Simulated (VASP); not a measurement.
Set up this calculation in VASP 6.6.1, as the native input.

- Task: single point
- Functional: LDA
- Potentials or basis: VASP PAW LDA potentials, release 64 (Te, Pb_d)
- Cutoff: 500 eV
- k mesh: 6 × 6 × 6
- Occupations: gaussian, width 0.01 eV
- Spin: no spin polarisation
- Dipole correction: no
- Further INCAR settings: ALGO = Normal; EDIFF = 1e-06; NBANDS = 17

The structure of TePb lies in POSCAR:

```
TePb
1.0
    3.1590030435      3.1590030435      0.0000000000
   -3.1590030435      3.1590030435      0.0000000000
    0.0000000000      3.1590030435      3.1931476746
Te Pb
1 1
Direct
    0.5000000000      0.5000000000      0.0000000000
    0.0000000000      0.0000000000      0.0000000000
```

This cell differs from its parent crystal: in-plane strain -0.01, then relaxed in part.

The input as run:

INCAR

```
SYSTEM = TePb
  ALGO = Normal
  EDIFF = 1E-6
  ENCUT = 500
  GGA_COMPAT = .False.
  ISIF = 2
  ISMEAR = 0
  LASPH = .True.
  LCHARG = .False.
  LREAL = .False.
  LWAVE = .False.
  NBANDS = 17
  NELM = 120
  PREC = Accurate
  SIGMA = 0.01
```

KPOINTS

```
k-points
0
Gamma
  6 6 6
  0 0 0
```

Potentials or basis: VASP PAW LDA potentials, release 64 (Te, Pb_d).

Command:

```sh
$ cat potpaw_LDA.64/Te/POTCAR potpaw_LDA.64/Pb_d/POTCAR > POTCAR
$ mpirun -np 1 vasp_std > vasp.out
```

Results of the run:

```
Pressure               : 1.1 GPa
Band gap on the k mesh : 0.50 eV
```

Caveat: the cell differs from its parent crystal (in-plane strain -0.01, then relaxed in part); spin-orbit coupling is left out, which moves the levels of the heavy elements.

Run time: 48 s on 1 thread of AMD EPYC 7R43 64-Core Processor (Zen 3), on a shared host, peak memory 0.14 GiB.
